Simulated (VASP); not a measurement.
## Mn: relaxation of cell and atoms with PBE

Crystal: Mn.

```
CELL_PARAMETERS angstrom
0.00000 1.80439 1.80439
1.80439 0.00000 1.80439
1.80439 1.80439 0.00000
ATOMIC_POSITIONS crystal
Mn 0.00000 0.00000 0.00000
```

This isn't the form of Mn at room conditions, which is a 58-atom cubic cell.

```yaml
Program: VASP 6.6.1
Task: relaxation of cell and atoms
Functional: PBE
Potentials_or_basis: VASP PAW PBE potentials, release 64 (Mn_pv)
Cutoff: 600 eV
k_mesh: 15 × 15 × 15
Occupations: fermi-dirac, width 0.1 eV
Spin: no spin polarisation
Dipole_correction: no
Further_INCAR_settings: ALGO = Normal; EDIFF = 1e-07; IBRION = 2; EDIFFG = -0.01; NSW = 80; ISIF = 3
```

```
Relaxed volume                        : 10.75 Å³/atom
Relaxed cell                          : a = 2.477 Å, b = 2.477 Å, c = 2.477 Å, α = 60.00°, β = 60.00°, γ = 60.00°
Space group after relaxing (to 0.1 Å) : Fm-3m (No. 225)
Energy gained by relaxing             : 69.0 meV/atom
Ionic steps                           : 7
Pressure after relaxing               : 0.0 GPa
Band gap on the k mesh                : zero (an odd number of electrons rules out a gap without spin polarisation)
```

Step by step:
```csv
step,energy change (eV),largest force (eV/Å),pressure (GPa),volume (Å³)
1,0.0000,0.0000,-20.29,11.75
2,0.1192,0.0000,50.51,9.40
3,-0.0689,0.0000,-0.91,10.78
4,-0.0690,0.0000,-0.17,10.75
5,-0.0690,0.0000,0.33,10.73
6,-0.0690,0.0000,-0.46,10.76
7,-0.0690,0.0000,0.02,10.75
```

Final structure:
```
Mn
1.0
     0.00000    1.75146    1.75146
     1.75146    0.00000    1.75146
     1.75146    1.75146    0.00000
Mn
1
Direct
  0.00000 0.00000 0.00000
```

Levels at points of the mesh, in eV from the Fermi level:
| k point | band 5 | band 6 | band 7 | band 8 | band 9 | band 10 |
| --- | --- | --- | --- | --- | --- | --- |
| (0.00, 0.00, 0.00) | -1.14 | -1.14 | -1.14 | 0.55 | 0.55 | 21.39 |

Run time: 40 s on 1 thread of AMD EPYC 9R45 96-Core Processor (Zen 5), on a shared host, peak memory 0.11 GiB.

Caveat: the run has no spin polarisation. Spin polarisation is off, so any magnetic state and its effect on volume and gap are missing.
